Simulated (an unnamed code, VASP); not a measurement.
Two plane-wave programs on Zn

File POSCAR:

```
Zn
1.0
    2.6700000000      0.0000000000      0.0000000000
   -1.3350000000      2.3122878281      0.0000000000
    0.0000000000      0.0000000000      4.9660000000
Zn
2
Direct
    0.6666666667      0.3333333333      0.7500000000
    0.3333333333      0.6666666667      0.2500000000
```

The input INCAR.step1:

```
SYSTEM = Zn
ALGO     = Normal         ! electronic algorithm
EDIFF    = 1E-5           ! SCF threshold, eV
ENCUT    = 400            ! plane-wave cutoff, eV
GGA      = PE             ! functional
GGA_COMPAT= .FALSE.      
ISIF     = 2              ! what is computed and relaxed
ISMEAR   = -1             ! smearing method
LASPH    = .TRUE.         ! aspherical terms in the spheres
LCHARG   = .FALSE.        ! write CHGCAR
LREAL    = .FALSE.        ! projectors in reciprocal space
LWAVE    = .TRUE.         ! write WAVECAR
NBANDS   = 19             ! bands
NELM     = 120            ! most SCF steps
PREC     = Accurate       ! precision mode
SIGMA    = 0.025          ! smearing width, eV
```

INCAR.step2

```
SYSTEM = Zn
AEXX     = 0.25           ! exact-exchange fraction
ALGO     = Normal         ! electronic algorithm
EDIFF    = 1E-6           ! SCF threshold, eV
ENCUT    = 400            ! plane-wave cutoff, eV
GGA      = PE             ! functional
GGA_COMPAT= .FALSE.      
HFSCREEN = 0.3            ! screening, 1/A
ISIF     = 2              ! what is computed and relaxed
ISMEAR   = -1             ! smearing method
ISTART   = 1            
LASPH    = .TRUE.         ! aspherical terms in the spheres
LCHARG   = .FALSE.        ! write CHGCAR
LHFCALC  = .TRUE.         ! exact exchange
LREAL    = .FALSE.        ! projectors in reciprocal space
LWAVE    = .FALSE.        ! write WAVECAR
NBANDS   = 19             ! bands
NELM     = 120            ! most SCF steps
PREC     = Accurate       ! precision mode
PRECFOCK = Normal       
SIGMA    = 0.025          ! smearing width, eV
```

KPOINTS

```
k-points
0
G
  8 8 4
  0 0 0
```

File input.yaml:

```yaml
crystal:
  lattice: { a: 2.67, b: 2.67, c: 4.966, alpha: 90.0, beta: 90.0, gamma: 120.0 }
  space_group: 194
  reduce_to_primitive: true
  atoms:
    - { symbol: Zn, wyckoff: "2c", position: [0.6666666667, 0.3333333333, 0.75] }
hamiltonian:
  xc: { exchange: pbe, correlation: pbe, exx: { coeff: 0.25, omega: 0.3 } }
  pseudopotentials: { kind: paw, source: dft }
kpoints:
  mp_grid: { grid: [8, 8, 4] }
scf:
  occupations: { method: fermi_dirac, width: 0.025 }
output:
  forces: true
  stress: true
  eigenvalues: true
  write_density: true
  write_potential: true
  elf: true
  volumetric_format: npy
```

Alike in both runs: functional PBE-based screened hybrid with a share of 0.25 of exact exchange and HFSCREEN = 0.3; k mesh 8 × 8 × 4; occupations fermi-dirac, width 0.025 eV; no spin polarisation.

|  | VASP | unnamed code |
| --- | --- | --- |
| version | VASP 6.6.1 | unnamed code |
| potentials or method | VASP PAW PBE potentials, release 64 (Zn) | unnamed-code PAW earlier set |
| plane-wave cutoff (eV) | 400 | 660 |
| valence electrons in the cell | 24 | 40 |
| task | single point | electron localisation function |

VASP gave:

```
gap on the k mesh at the Fermi level (eV)                     : none
pressure (GPa)                                                : -0.7
traceless stress, the component that is largest in VASP (GPa) : -3.04
```

Task: What did the unnamed code give for the same quantities?

Result: gap on the k mesh at the Fermi level (eV): none; pressure (GPa): 0.0; traceless stress, the component that is largest in VASP (GPa): -3.04.

VASP's potentials were made for PBE, not for PBE-based screened hybrid. A gap of «none» marks a metal or a gap that the smearing closes. VASP's potentials hold 24 valence electrons a cell and the unnamed code's 40, so a difference there can come from the potentials and not from the codes.

Cost of the runs:

- unnamed code: 88 s of wall time on 1 thread of an Arm Neoverse V1, started by `dft run input.yaml --threads 1 --pin off --max-ram 2560MiB --backend cpu --events-out ev --progress --plain --runs-dir out`.

Each run was timed once on a host shared with other jobs, which can slow it. A run may also have computed things that aren't shown. The unnamed code was a development build.
